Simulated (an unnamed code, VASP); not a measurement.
# Two plane-wave programs on InP

```
In P
1.0
    -0.02931    2.93050    2.93050
     2.90119    0.00000    2.90119
     2.93050    2.93050   -0.02931
In P
1 1
Direct
  0.00000 0.00000 0.00000
  0.75000 0.75000 0.75000
```

Change from the starting cell: strain -0.0200 x Voigt [0, 0, 0, 0, 1, 0], atoms carried along.

Alike in both runs: task single point; functional LDA; k mesh 4 × 4 × 4; occupations gaussian, width 0.05 eV; no spin polarisation.

|  | VASP | unnamed code |
| --- | --- | --- |
| version | VASP 6.6.1 | unnamed code |
| potentials or method | VASP PAW LDA potentials, release 64 (In_d, P), cutoff 500 eV | scalar-relativistic, plane waves, PAW |
| valence electrons in the cell | 18 | 18 |

```tsv
	VASP	unnamed code	unnamed code less VASP
gap on the k mesh at the Fermi level (eV)	0.46	0.43	-0.028
least direct gap on the mesh (eV)	0.46	0.43	-0.028
pressure (GPa)	-1.0	-1.0	-0.02
traceless stress, the component that is largest in VASP (GPa)	1.34	1.33	-0.005
rms of the force components (eV/Å)	0.086	0.086	+0.0002
```

LDA's correlation is that of Perdew and Zunger in VASP and of Perdew and Wang (1992) in the unnamed code. Atom by atom the forces differ by 0.000 eV/Å (rms over components).

The k mesh is coarse, so the values compare programs but aren't converged.

Run times:

|  | VASP | unnamed code |
| --- | --- | --- |
| wall time | not given | 4.3 s |
| run on | 1 core | 1 thread |
| processor | Intel Xeon 6975P-C (Granite Rapids) | Intel Xeon at 2.5 GHz (Skylake/Cascade Lake) |
| launch command | `mpirun -np 1 vasp_std > vasp.out` | `dft run input.yaml --threads 1 --pin off --max-ram 2560MiB --backend cpu --events-out ev --progress --plain --runs-dir out` |

Each run was timed once on a shared host, so it is rough. A run may also have computed things that aren't shown. The unnamed code was a development build. These times show the scale of the cost.
